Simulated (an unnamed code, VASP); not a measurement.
Two plane-wave programs on Hg

```
Hg
1.0
     1.74632    1.00824    2.14788
    -1.74632    1.00824    2.14788
     0.00000   -2.01648    2.14788
Hg
1
Direct
  0.00000 0.00000 0.00000
```

Alike in both runs: task single point; functional LDA; k mesh 11 × 11 × 11; occupations fermi-dirac, width 0.6 eV; no spin polarisation.

|  | VASP | unnamed code |
| --- | --- | --- |
| version | VASP 6.6.1 | unnamed code |
| potentials or method | VASP PAW LDA potentials, release 64 (Hg), cutoff 520 eV | plane waves (420 eV) with PAW, scalar-relativistic |
| valence electrons in the cell | 12 | 20 |

```csv
,VASP,unnamed code,unnamed code less VASP
pressure (GPa),1.1,0.3,-0.77
"traceless stress, the component that is largest in VASP (GPa)",0.04,-0.29,-0.333
```

LDA's correlation is that of Perdew and Zunger in VASP and of Perdew and Wang (1992) in the unnamed code. VASP's potentials hold 12 valence electrons a cell and the unnamed code's 20, so a difference there can come from the potentials and not from the codes.

Neither program's run includes spin-orbit coupling.

How long it took:

|  | VASP | unnamed code |
| --- | --- | --- |
| wall time | not given | 1.1 s |
| run on | 1 core | 2 threads |
| processor | Intel Xeon 8259CL | Arm Neoverse V2 |
| launch command | `mpirun -np 1 vasp_std > vasp.out` | `dft run input.yaml --threads 2 --pin off --max-ram 5120MiB --backend cpu --events-out ev --progress --plain --runs-dir out` |

Each run was timed once on a shared host, so it is rough. A run may also have computed things that aren't shown. The unnamed code was a development build. These times show the scale of the cost.
